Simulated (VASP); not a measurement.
# Yb (Fm-3m) in VASP: notebook

Runs on Yb. Level: PBEsol. Tasks: single point.

Program: VASP 6.6.1. These are calculated values, not measurements. Logs are shortened: lines on timing, memory, paths and dates and some standing lists are left out, and cuts for length are marked.

### 1 The cell of the first run

It takes space group Fm-3m (No. 225, cubic). The conventional cell has a = 5.486 Å, b = 5.486 Å, c = 5.486 Å, α = 90.00°, β = 90.00°, γ = 90.00°. Within 5.1 Å of Yb (site symmetry m-3m) lie 12 Yb at 3.88 Å.

### 2 Single point, PBEsol, collinear spin, zero start

Input file INCAR:

```
ALGO = Normal ; EDIFF = 1E-6
ENCUT = 520 ; GGA = PS
ISIF = 2 ; ISMEAR = -1
ISPIN = 2 ; LASPH = T
LCHARG = F ; LMAXMIX = 6
LORBIT = 11 ; LREAL = F
LWAVE = F ; MAGMOM = 0
NBANDS = 22 ; NELM = 150
NUPDOWN = 0.0 ; PREC = Accurate
SIGMA = 0.05
```

Input file KPOINTS:

```
k-points
0
Gamma
  7 7 7
```

Input file POSCAR:

```
Yb
1.0
    0.0000000000      2.7431000000      2.7431000000
    2.7431000000      0.0000000000      2.7431000000
    2.7431000000      2.7431000000      0.0000000000
Yb
1
Direct
    0.0000000000      0.0000000000      0.0000000000
```

Potentials or basis: VASP PAW PBE potentials, release 64 (Yb).

Launch:

```
cat potpaw_PBE.64/Yb/POTCAR > POTCAR
mpirun -np 1 vasp_std > vasp.out
```

OUTCAR:

```text
EDIFF = 1E-6
   ENCUT = 520
   GGA = PS
   ISIF = 2
   ISMEAR = -1
   ISPIN = 2
   LASPH = T
   LORBIT = 11
   LREAL = F
   NELM = 150
   NUPDOWN = 0.0
   PREC = Accurate

 ion  position               nearest neighbor table
   1  0.000  0.000  0.000-

  LATTYP: Found a face centered cubic cell.
 ALAT       =     5.4862000000

  Lattice vectors:

 A1 = (   0.0000000000,   2.7431000000,   2.7431000000)
 A2 = (   2.7431000000,   0.0000000000,   2.7431000000)
 A3 = (   2.7431000000,   2.7431000000,   0.0000000000)

Analysis of symmetry for initial positions (statically):
=====================================================================
 Subroutine PRICEL returns:
 Original cell was already a primitive cell.

 Routine SETGRP: Setting up the symmetry group for a
 face centered cubic supercell.

 Subroutine GETGRP returns: Found 48 space group operations
 (whereof 48 operations were pure point group operations)
 out of a pool of 48 trial point group operations.

The static configuration has the point symmetry O_h .

Analysis of symmetry for dynamics (positions and initial velocities):
=====================================================================
 Subroutine PRICEL returns:
 Original cell was already a primitive cell.

 Routine SETGRP: Setting up the symmetry group for a
 face centered cubic supercell.

 Subroutine GETGRP returns: Found 48 space group operations
 (whereof 48 operations were pure point group operations)
 out of a pool of 48 trial point group operations.

The dynamic configuration has the point symmetry O_h .

Analysis of structural, dynamic, and magnetic symmetry:
=====================================================================
 Subroutine PRICEL returns:
 Original cell was already a primitive cell.

 Routine SETGRP: Setting up the symmetry group for a
 face centered cubic supercell.

 Subroutine GETGRP returns: Found 48 space group operations
 (whereof 48 operations were pure point group operations)
 out of a pool of 48 trial point group operations.

The overall configuration has the point symmetry O_h .

 Subroutine INISYM returns: Found 48 space group operations
 (whereof 48 operations are pure point group operations),
 and found     1 'primitive' translations

----------------------------------------------------------------------------------------

                                     Primitive cell

  volume of cell :      41.2814

  direct lattice vectors                    reciprocal lattice vectors
     0.000000000  2.743100000  2.743100000    -0.182275528  0.182275528  0.182275528
     2.743100000  0.000000000  2.743100000     0.182275528 -0.182275528  0.182275528
     2.743100000  2.743100000  0.000000000     0.182275528  0.182275528 -0.182275528

  length of vectors
     3.879329223  3.879329223  3.879329223     0.315710475  0.315710475  0.315710475

  position of ions in fractional coordinates (direct lattice)
     0.000000000  0.000000000  0.000000000

  ion indices of the primitive-cell ions
   primitive index   ion index
                 1           1

----------------------------------------------------------------------------------------

 KPOINTS: k-points

Automatic generation of k-mesh.
 Grid dimensions read from file:
 generate k-points for:    7    7    7

 Generating k-lattice:

  Cartesian coordinates                     Fractional coordinates (reciprocal lattice)
    -0.026039361  0.026039361  0.026039361     0.142857143  0.000000000  0.000000000
     0.026039361 -0.026039361  0.026039361     0.000000000  0.142857143  0.000000000
     0.026039361  0.026039361 -0.026039361     0.000000000  0.000000000  0.142857143

  Length of vectors
     0.045101496  0.045101496  0.045101496

  Shift w.r.t. Gamma in fractional coordinates (k-lattice)
     0.000000000  0.000000000  0.000000000

 Subroutine IBZKPT returns following result:
 ===========================================

 Found     20 irreducible k-points:

 Following reciprocal coordinates:
            Coordinates               Weight
  0.000000  0.000000  0.000000      1.000000
  0.142857  0.000000  0.000000      8.000000
  0.285714  0.000000  0.000000      8.000000
  0.428571  0.000000  0.000000      8.000000
  0.142857  0.142857  0.000000      6.000000
  0.285714  0.142857  0.000000     24.000000
[... 12 lines left out ...]
 -0.428571  0.428571  0.142857     24.000000
 -0.285714  0.428571  0.142857     24.000000
   k-points           NKPTS =     20   k-points in BZ     NKDIM =     20   number of bands    NBANDS=     22
   number of dos      NEDOS =    301   number of ions     NIONS =      1
   total plane-waves  NPLWV =  27000
   dimension x,y,z NGX =    30 NGY =   30 NGZ =   30
   dimension x,y,z NGXF=    60 NGYF=   60 NGZF=   60
   ions per type =               1
   NGX,Y,Z   is equivalent  to a cutoff of  12.86, 12.86, 12.86 a.u.
   NGXF,Y,Z  is equivalent  to a cutoff of  25.71, 25.71, 25.71 a.u.
 SYSTEM =  unknown system
   PREC   = accura    normal or accurate (medium, high low for compatibility)
   ISTART =      0    job   : 0-new  1-cont  2-samecut
   ICHARG =      2    charge: 1-file 2-atom 10-const
   ISPIN  =      2    spin polarized calculation?
   LNONCOLLINEAR =      F non collinear calculations
   LSORBIT =      F    spin-orbit coupling
   LASPH  =      T    aspherical Exc in radial PAW
   ENCUT  =  520.0 eV  38.22 Ry    6.18 a.u.   7.21  7.21  7.21*2*pi/ulx,y,z
   NELM   =    150;   NELMIN=  2; NELMDL= -5     # of ELM steps
   EDIFF  = 0.1E-05   stopping-criterion for ELM
   LREAL  =      F    real-space projection
   EDIFFG = 0.1E-04   stopping-criterion for IOM
   NSW    =      0    number of steps for IOM
   IBRION =     -1    ionic relax: 0-MD 1-quasi-New 2-CG
   NFREE  =      0    steps in history (QN), initial steepest desc. (CG)
   ISIF   =      2    stress and relaxation
   ISYM   =      2    0-nonsym 1-usesym 2-fastsym
   POTIM  = 0.5000    time-step for ionic-motion
   TEBEG  =    0.0;   TEEND  =   0.0 temperature during run
   PSTRESS=    0.0 pullay stress
   NELECT =      24.0000    total number of electrons
   NUPDOWN=       0.0000    fix difference up-down
   EMIN   =  10.00;   EMAX   =-10.00  energy-range for DOS
   EFERMI =   0.00;   METHOD = LEGACY
   ISMEAR =    -1;   SIGMA  =   0.05  broadening in eV -4-tet -1-fermi 0-gaus
   EFERMI_NEDOS =   21; number of points for ismear=-14 and -15
   IALGO  =     38    algorithm
   IMIX   =      4    mixing-type and parameters
     AMIX     =   0.40;   BMIX     =  1.00
     AMIX_MAG =   1.60;   BMIX_MAG =  1.00
  volume/ion in A,a.u.               =      41.28       278.58
  Fermi-wavevector in a.u.,A,eV,Ry     =   1.366345  2.582017 25.400687  1.866898
  Thomas-Fermi vector in A             =   2.492493
   LORBIT       =     11    0 simple, 1 ext, 2 COOP (PROOUT), +10 PAW based schemes
   GGA     = PS    functional components
   LHFCALC =     F    Hartree Fock is set to
   AEXX    =    0.0000 exact exchange contribution
   IVDW    =     0    specifies the selected vdW correction
   LEPSILON=     F    determine dielectric tensor
   LRPA    =     F    only Hartree local field effects (RPA)
 spin polarized calculation
  energy-cutoff  :      520.00
  volume of cell :       41.28
 maximum number of plane-waves:      1139
 NGX is ok and might be reduce to    30

 number of electron      23.9999992 magnetization      -0.0000000

 number of electron      23.9999992 magnetization       0.0000000

 Free energy of the ion-electron system (eV)
  ---------------------------------------------------
  ext. energy  EPLUGINS =         0.00000000
  ---------------------------------------------------
  free energy    TOTEN  =        -3.80706693 eV

  energy without entropy =       -3.78767918  energy(sigma->0) =       -3.79737305

 E-fermi :   1.0676     XC(G=0):  -8.9657

 val. band max:        1.0670709439   @ k =  -0.2857   0.4286   0.1429
 cond. band min:       1.1684897603   @ k =  -0.4286   0.1429   0.0000
 fundamental gap:      0.1014188164
 Fermi energy:         1.0675955225

 spin component 1

 k-point     1 :       0.0000    0.0000    0.0000
  band No.  band energies     occupation
      1     -50.7910      1.00000
      2     -23.0440      1.00000
      3     -23.0440      1.00000
      4     -23.0440      1.00000
      5      -3.8220      1.00000
      6       0.6269      0.99985
[... 14 lines left out ...]
     21      12.3426      0.00000
     22      14.1200      0.00000

 k-point     2 :       0.1429    0.0000    0.0000
  band No.  band energies     occupation
      1     -50.7894      1.00000
      2     -23.0845      1.00000
      3     -23.0496      1.00000
      4     -23.0496      1.00000
      5      -3.4152      1.00000
      6       0.6318      0.99984
[... 14 lines left out ...]
     21      13.1177      0.00000
     22      15.1345      0.00000
[... 408 lines left out ...]
      6       0.6896      0.99948
[... 14 lines left out ...]
     21      13.9562      0.00000
     22      15.7889      0.00000

 k-point    20 :      -0.2857    0.4286    0.1429
  band No.  band energies     occupation
      1     -50.7801      1.00000
      2     -23.1909      1.00000
      3     -23.1780      1.00000
      4     -23.1131      1.00000
      5       0.6355      0.99982
      6       0.6719      0.99963
[... 14 lines left out ...]
     21      14.2635      0.00000
     22      16.2458      0.00000
 Fermi energy:         1.0675619696

 spin component 2

 k-point     1 :       0.0000    0.0000    0.0000
  band No.  band energies     occupation
      1     -50.7910      1.00000
      2     -23.0440      1.00000
      3     -23.0440      1.00000
      4     -23.0440      1.00000
      5      -3.8220      1.00000
      6       0.6269      0.99985
[... 14 lines left out ...]
     21      12.3426      0.00000
     22      14.1199      0.00000

 k-point     2 :       0.1429    0.0000    0.0000
  band No.  band energies     occupation
      1     -50.7894      1.00000
      2     -23.0845      1.00000
      3     -23.0495      1.00000
      4     -23.0495      1.00000
      5      -3.4153      1.00000
      6       0.6318      0.99984
[... 14 lines left out ...]
     21      13.1176      0.00000
     22      15.1344      0.00000
[... 423 lines left out ...]
     21      13.9562      0.00000
     22      15.7888      0.00000

 k-point    20 :      -0.2857    0.4286    0.1429
  band No.  band energies     occupation
      1     -50.7800      1.00000
      2     -23.1908      1.00000
      3     -23.1780      1.00000
      4     -23.1131      1.00000
      5       0.6355      0.99982
      6       0.6720      0.99963
[... 14 lines left out ...]
     21      14.2634      0.00000
     22      16.2457      0.00000

------------------------ aborting loop because EDIFF is reached ----------------------------------------

  FORCE on cell =-STRESS in cart. coord.  units (eV):
  Direction    XX          YY          ZZ          XY          YZ          ZX
  --------------------------------------------------------------------------------------
  -------------------------------------------------------------------------------------
  Total       -0.5188709     -0.5188709     -0.5188709      0.0000000      0.0000000      0.0000000
  in kB      -20.1379377    -20.1379377    -20.1379377      0.0000000      0.0000000      0.0000000
  external PRESSURE =     -20.1379377 kB  Pullay stress =       0.0000000 kB

 VOLUME and BASIS-vectors are now :
 -----------------------------------------------------------------------------
  energy-cutoff  :      520.00
  volume of cell :       41.28
      direct lattice vectors                 reciprocal lattice vectors
     0.000000000  2.743100000  2.743100000    -0.182275528  0.182275528  0.182275528
     2.743100000  0.000000000  2.743100000     0.182275528 -0.182275528  0.182275528
     2.743100000  2.743100000  0.000000000     0.182275528  0.182275528 -0.182275528

 POSITION                                       TOTAL-FORCE (eV/Angst)
 -----------------------------------------------------------------------------------
      0.00000      0.00000      0.00000         0.000000      0.000000      0.000000
 -----------------------------------------------------------------------------------
    total drift:                               -0.000000     -0.000000     -0.000000

  FREE ENERGIE OF THE ION-ELECTRON SYSTEM (eV)
  ---------------------------------------------------
  free  energy   TOTEN  =        -3.8070669296 eV

  energy  without entropy=       -3.7876791789  energy(sigma->0) =       -3.79737305

 total charge

# of ion       s       p       d       f       tot
--------------------------------------------------
    1        2.214   5.975   0.209  13.646  22.044

 magnetization (x)

# of ion       s       p       d       f       tot
--------------------------------------------------
    1        0.000  -0.000  -0.000   0.000   0.000
```

It took 2.9 min on 1 thread of Oxide Virtual Turin-like, shared host; peak memory 0.17 GiB.

What came out:

```yaml
Free_energy: -3.8071 eV
Pressure: -2.0 GPa
Net_moment: 0.00 μB per cell
Valence_electrons_inside_the_program's_atomic_spheres: Yb 22.04
```

Caveat: the PAW data sets were made with another functional, which shifts forces and pressure a little; spin-orbit coupling is left out, which moves the levels of the heavy elements; the total moment is fixed, so each spin has its own Fermi level.

### 3 Single point, PBEsol, collinear spin, ferromagnetic start

Input file INCAR:

```
SYSTEM = Yb
ALGO = Normal
EDIFF = 1E-7
ENCUT = 520
GGA = PS
ISIF = 2
ISMEAR = -1
ISPIN = 2
LASPH = .True.
LCHARG = .False.
LMAXMIX = 6
LORBIT = 11
LREAL = .False.
LWAVE = .False.
MAGMOM = 0.2
NBANDS = 22
NELM = 150
NUPDOWN = 0.2
PREC = Accurate
SIGMA = 0.05
```

Input file KPOINTS:

```
k-points
0
Gamma
  7 7 7
  0 0 0
```

POSCAR is that of step 2.

Potentials or basis: VASP PAW PBE potentials, release 64 (Yb).

Launch:

```
cat potpaw_PBE.64/Yb/POTCAR > POTCAR
mpirun -np 1 vasp_std > vasp.out
```

Run time: 3.5 min. Hardware: 1 thread of Oxide Virtual Turin-like, shared host; peak memory 0.18 GiB.

Results (log left out):

```yaml
Free_energy: -3.8031 eV
Pressure: -3.6 GPa
Net_moment: 0.20 μB per cell
Site_moments: Yb +0.07 μB
Valence_electrons_inside_the_program's_atomic_spheres: Yb 22.04
```

Caveat: the cell stands under tension; the PAW data sets were made with another functional, which shifts forces and pressure a little; spin-orbit coupling is left out, which moves the levels of the heavy elements; the total moment is fixed, so each spin has its own Fermi level and the state may be an excited one. The state reached can hang on the start; a lower one may exist.

[end of part 1 of 2]
